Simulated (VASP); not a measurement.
Input of a VASP 6.6.1 run:

Contents of INCAR:

```
SYSTEM = WSO
PREC = Accurate
ENCUT = 520
EDIFF = 1E-6
ISMEAR = 0
SIGMA = 0.01
LREAL = .False.
LASPH = .True.
NELM = 120
ALGO = Normal
ISIF = 2
LWAVE = .False.
LCHARG = .False.
LDIPOL = .True.
IDIPOL = 3
DIPOL = 0.5 0.5 0.298
GGA = PE
NBANDS = 20
GGA_COMPAT = .False.
NELMDL = -8
```

The input KPOINTS:

```
regular mesh
0
Gamma
  12 12 1
  0 0 0
```

The input POSCAR:

```
WSO
1.0
    2.9920703912      0.0000000000      0.0000000000
   -1.4960351956      2.5912089687      0.0000000000
    0.0000000000      0.0000000000     30.2124244000
W O S
1 1 1
Direct
    0.3333333333      0.6666666667      0.3030705986
    0.6666666667      0.3333333333      0.3412662347
    0.6666666667      0.3333333333      0.2493352415
```

Potentials or basis: VASP PAW PBE potentials, release 64 (W_sv, O, S).

The run is started by

```console
$ cat potpaw_PBE.64/W_sv/POTCAR potpaw_PBE.64/O/POTCAR potpaw_PBE.64/S/POTCAR > POTCAR
$ mpirun -np 1 vasp_std > vasp.out
```

**Question.** What does it give for the largest force?

**Answer.** 0.523 eV/Å.

**Question.** What does it give for the band gap on the k mesh?

**Answer.** 1.54 eV (least direct gap 2.37 eV).

Forces in eV/Å, atoms in the order of the input:
```
W    0.000  0.000 -0.153
O    0.000  0.000  0.523
S    0.000  0.000 -0.370
```

Caveat: spin-orbit coupling is left out, which moves the levels of the heavy elements.

Time and hardware: the PBE single point behind this (3 atoms in its input) took 2.3 min of wall time on one MPI rank of Intel Xeon (Emerald Rapids). The host was shared with other jobs, which can slow a run.
